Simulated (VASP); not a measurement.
# Al2GaP3 (P4mm) in VASP: single point with PBE

Aim: the single point of Al2GaP3 with PBE.

Everything below comes from runs of VASP 6.6.1. Logs are shortened: lines on timing, memory, paths and dates and some standing lists are left out, and cuts for length are marked.

## (1) The cell of the first run

Symmetry: P4mm, No. 99, tetragonal system. Conventional cell: a = 3.565 Å, b = 3.565 Å, c = 7.688 Å, α = 90.00°, β = 90.00°, γ = 90.00°. Within 3.6 Å of Al (site symmetry 4mm) lie 5 P at 2.62 to 2.64 Å and 4 Ga at 2.79 Å and 4 Al at 3.57 Å. Within 3.4 Å of Al (site symmetry 4mm) lie 1 Ga at 2.58 Å and 8 P at 2.65 to 2.77 Å. Ga (site symmetry 4mm) has 5 Al at 2.58 to 2.79 Å and 4 P at 2.90 Å within 3.4 Å. P (site symmetry 2mm) has 4 P at 2.52 Å and 4 Al at 2.64 to 2.65 Å within 3.3 Å. Within 3.6 Å of P (site symmetry 4mm) lie 5 Al at 2.62 to 2.77 Å and 4 Ga at 2.90 Å and 8 P at 3.57 to 3.59 Å.

The cell was generated, and may not be a known phase.

## (2) Single point, PBE

Input file INCAR:

```
SYSTEM = Al2GaP3
  PREC = Accurate
  ENCUT = 500
  EDIFF = 1E-6
  ISMEAR = 0
  SIGMA = 0.2
  LREAL = .FALSE.
  LASPH = .TRUE.
  NELM = 120
  ALGO = Normal
  ISIF = 2
  LWAVE = .FALSE.
  LCHARG = .TRUE.
  GGA = PE
  LELF = .TRUE.
  LVHAR = .TRUE.
  NBANDS = 26
  GGA_COMPAT = .FALSE.
```

Input file KPOINTS:

```
Automatic mesh
0
G
  5 5 2
  0 0 0
```

Input file POSCAR:

```
Al2GaP3
1.0
    3.5652234298      0.0000000000      0.0000000000
    0.0000000000      3.5652234298      0.0000000000
    0.0000000000      0.0000000000      7.6877485436
Al Ga P
2 1 3
Direct
    0.5000000000      0.5000000000      0.7473051143
    0.0000000000      0.0000000000      0.2552699640
    0.0000000000      0.0000000000      0.5914267060
    0.5000000000      0.0000000000      1.0000535108
    0.0000000000      0.5000000000      1.0000535108
    0.5000000000      0.5000000000      0.4058902340
```

Potentials or basis: VASP PAW PBE potentials, release 64 (Al, Ga_d, P).

The run is started by

```console
> cat potpaw_PBE.64/Al/POTCAR potpaw_PBE.64/Ga_d/POTCAR potpaw_PBE.64/P/POTCAR > POTCAR
> mpirun -np 1 vasp_std > vasp.out
```

OUTCAR:

```text
SYSTEM = Al2GaP3
   PREC = Accurate
   ENCUT = 500
   EDIFF = 1E-6
   ISMEAR = 0
   LREAL = .FALSE.
   LASPH = .TRUE.
   NELM = 120
   ISIF = 2
   GGA = PE

 ion  position               nearest neighbor table
   1  0.500  0.500  0.747-   6 2.62   5 2.64   4 2.64   4 2.64   5 2.64   3 2.79   3 2.79   3 2.79
                             3 2.79
   2  0.000  0.000  0.255-   3 2.58   4 2.65   5 2.65   5 2.65   4 2.65   6 2.77   6 2.77   6 2.77
                             6 2.77
   3  0.000  0.000  0.591-   2 2.58   1 2.79   1 2.79   1 2.79   1 2.79   6 2.90   6 2.90   6 2.90
                             6 2.90
   4  0.500  0.000  0.000-   5 2.52   5 2.52   5 2.52   5 2.52   1 2.64   1 2.64   2 2.65   2 2.65

   5  0.000  0.500  0.000-   4 2.52   4 2.52   4 2.52   4 2.52   1 2.64   1 2.64   2 2.65   2 2.65

   6  0.500  0.500  0.406-   1 2.62   2 2.77   2 2.77   2 2.77   2 2.77   3 2.90   3 2.90   3 2.90
                             3 2.90

  LATTYP: Found a simple tetragonal cell.
 ALAT       =     3.5652234298
 C/A-ratio  =     2.1563160612

  Lattice vectors:

 A1 = (   3.5652234298,   0.0000000000,   0.0000000000)
 A2 = (   0.0000000000,   3.5652234298,   0.0000000000)
 A3 = (   0.0000000000,   0.0000000000,   7.6877485436)

Analysis of symmetry for initial positions (statically):
=====================================================================
 Subroutine PRICEL returns:
 Original cell was already a primitive cell.

 Routine SETGRP: Setting up the symmetry group for a
 simple tetragonal supercell.

 Subroutine GETGRP returns: Found  8 space group operations
 (whereof  8 operations were pure point group operations)
 out of a pool of 16 trial point group operations.

The static configuration has the point symmetry C_4v.

Analysis of symmetry for dynamics (positions and initial velocities):
=====================================================================
 Subroutine PRICEL returns:
 Original cell was already a primitive cell.

 Routine SETGRP: Setting up the symmetry group for a
 simple tetragonal supercell.

 Subroutine GETGRP returns: Found  8 space group operations
 (whereof  8 operations were pure point group operations)
 out of a pool of 16 trial point group operations.

The dynamic configuration has the point symmetry C_4v.

 Subroutine INISYM returns: Found  8 space group operations
 (whereof  8 operations are pure point group operations),
 and found     1 'primitive' translations

----------------------------------------------------------------------------------------

[... 91 lines left out ...]
   IBRION =     -1    ionic relax: 0-MD 1-quasi-New 2-CG
   NFREE  =      0    steps in history (QN), initial steepest desc. (CG)
   ISIF   =      2    stress and relaxation
   ISYM   =      2    0-nonsym 1-usesym 2-fastsym
   POTIM  = 0.5000    time-step for ionic-motion
   TEBEG  =    0.0;   TEEND  =   0.0 temperature during run
   PSTRESS=    0.0 pullay stress
   NELECT =      34.0000    total number of electrons
   NUPDOWN=      -1.0000    fix difference up-down
   EMIN   =  10.00;   EMAX   =-10.00  energy-range for DOS
   EFERMI =   0.00;   METHOD = LEGACY
   ISMEAR =     0;   SIGMA  =   0.20  broadening in eV -4-tet -1-fermi 0-gaus
   EFERMI_NEDOS =   21; number of points for ismear=-14 and -15
   IALGO  =     38    algorithm
   IMIX   =      4    mixing-type and parameters
     AMIX     =   0.40;   BMIX     =  1.00
     AMIX_MAG =   1.60;   BMIX_MAG =  1.00
  volume/ion in A,a.u.               =      16.29       109.91
  Fermi-wavevector in a.u.,A,eV,Ry     =   1.151446  2.175917 18.038984  1.325828
  Thomas-Fermi vector in A             =   2.288104
   LORBIT       =      0    0 simple, 1 ext, 2 COOP (PROOUT), +10 PAW based schemes
   GGA     = PE    functional components
   LHFCALC =     F    Hartree Fock is set to
   AEXX    =    0.0000 exact exchange contribution
   IVDW    =     0    specifies the selected vdW correction
   LEPSILON=     F    determine dielectric tensor
   LRPA    =     F    only Hartree local field effects (RPA)
 non-spin polarized calculation
 Gauss-broadening in eV      SIGMA  =   0.20
  energy-cutoff  :      500.00
  volume of cell :       97.72
 maximum number of plane-waves:      2500
 NGX is ok and might be reduce to    28

 number of electron      34.0000010 magnetization

 Free energy of the ion-electron system (eV)
  ---------------------------------------------------
  ext. energy  EPLUGINS =         0.00000000
  ---------------------------------------------------
  free energy    TOTEN  =       -25.83244192 eV

  energy without entropy =      -25.78996018  energy(sigma->0) =      -25.81120105

 E-fermi :   7.7881     XC(G=0): -10.7586

 val. band max:        7.7459451962   @ k =   0.2000   0.2000   0.5000
 cond. band min:       8.1098249642   @ k =   0.0000   0.0000   0.5000
 fundamental gap:      0.3638797680
 Fermi energy:         7.7881043628

 k-point     1 :       0.0000    0.0000    0.0000
  band No.  band energies     occupation
      1      -6.9950      2.00000
      2      -6.8765      2.00000
      3      -6.8594      2.00000
      4      -6.8332      2.00000
      5      -6.8302      2.00000
      6      -6.8302      2.00000
[... 337 lines left out ...]
     25      14.9095      0.00000
     26      14.9410      0.00000

------------------------ aborting loop because EDIFF is reached ----------------------------------------

  FORCE on cell =-STRESS in cart. coord.  units (eV):
  Direction    XX          YY          ZZ          XY          YZ          ZX
  --------------------------------------------------------------------------------------
  -------------------------------------------------------------------------------------
  Total       -0.0410719     -0.0410719     -0.1089756      0.0000000      0.0000000      0.0000000
  in kB       -0.6734146     -0.6734146     -1.7867645      0.0000000      0.0000000      0.0000000
  external PRESSURE =      -1.0445313 kB  Pullay stress =       0.0000000 kB

 VOLUME and BASIS-vectors are now :
 -----------------------------------------------------------------------------
  energy-cutoff  :      500.00
  volume of cell :       97.72
      direct lattice vectors                 reciprocal lattice vectors
     3.565223430  0.000000000  0.000000000     0.280487330  0.000000000  0.000000000
     0.000000000  3.565223430  0.000000000     0.000000000  0.280487330  0.000000000
     0.000000000  0.000000000  7.687748544     0.000000000  0.000000000  0.130077095

 POSITION                                       TOTAL-FORCE (eV/Angst)
 -----------------------------------------------------------------------------------
      1.78261      1.78261      5.74509         0.000000      0.000000      0.038416
      0.00000      0.00000      1.96245         0.000000      0.000000     -0.046917
      0.00000      0.00000      4.54674         0.000000     -0.000000     -0.058450
      1.78261      0.00000      0.00041         0.000000      0.000000      0.035290
      0.00000      1.78261      0.00041         0.000000      0.000000      0.035290
      1.78261      1.78261      3.12038         0.000000      0.000000     -0.003628
 -----------------------------------------------------------------------------------
    total drift:                               -0.000000     -0.000000      0.000676

  FREE ENERGIE OF THE ION-ELECTRON SYSTEM (eV)
  ---------------------------------------------------
  free  energy   TOTEN  =       -25.8324419153 eV

  energy  without entropy=      -25.7899601752  energy(sigma->0) =      -25.81120105
```

OSZICAR:

```text
N       E                     dE             d eps       ncg     rms          rms(c)
DAV:   1     0.192263777769E+03    0.19226E+03   -0.14046E+04   646   0.144E+03
DAV:   2    -0.223552012711E+01   -0.19450E+03   -0.18164E+03   696   0.360E+02
DAV:   3    -0.251889325537E+02   -0.22953E+02   -0.21953E+02   814   0.926E+01
DAV:   4    -0.260442751932E+02   -0.85534E+00   -0.84680E+00   776   0.177E+01
DAV:   5    -0.260689658489E+02   -0.24691E-01   -0.24645E-01   878   0.302E+00    0.755E+00
DAV:   6    -0.258697904217E+02    0.19918E+00   -0.34147E-01   910   0.527E+00    0.461E+00
DAV:   7    -0.258531847114E+02    0.16606E-01   -0.13863E-01   810   0.212E+00    0.133E+00
DAV:   8    -0.258336855740E+02    0.19499E-01   -0.49048E-02   768   0.124E+00    0.351E-01
DAV:   9    -0.258323740326E+02    0.13115E-02   -0.75690E-03   750   0.494E-01    0.183E-01
DAV:  10    -0.258324158941E+02   -0.41862E-04   -0.10770E-03   818   0.153E-01    0.106E-01
DAV:  11    -0.258324391750E+02   -0.23281E-04   -0.99560E-05   854   0.585E-02    0.323E-02
DAV:  12    -0.258324422237E+02   -0.30487E-05   -0.20672E-05   754   0.292E-02    0.742E-03
DAV:  13    -0.258324419153E+02    0.30838E-06   -0.35705E-06   750   0.917E-03
   1 F= -.25832442E+02 E0= -.25811201E+02  d E =-.424817E-01
```

It took 40 s on 1 thread of Intel Xeon 8481C, shared host; peak memory 0.2 GiB.

What came out:

```yaml
Free_energy: -25.8324 eV
Pressure: -0.1 GPa
Largest_force: 0.058 eV/Å
Band_gap_on_the_k_mesh: zero (bands 17 and 18 overlap by 1.70 eV)
```

Forces in eV/Å, atoms in the order of the input:
```
Al   0.000  0.000  0.038
Al   0.000  0.000 -0.047
Ga   0.000  0.000 -0.058
P    0.000  0.000  0.035
P    0.000  0.000  0.035
P    0.000  0.000 -0.004
```

Caveat: the k points lie up to 0.41 Å⁻¹ apart, too coarse for converged energies and pressures of a metal.

The gap in the log of VASP goes by the Fermi energy; the results here count the filled bands.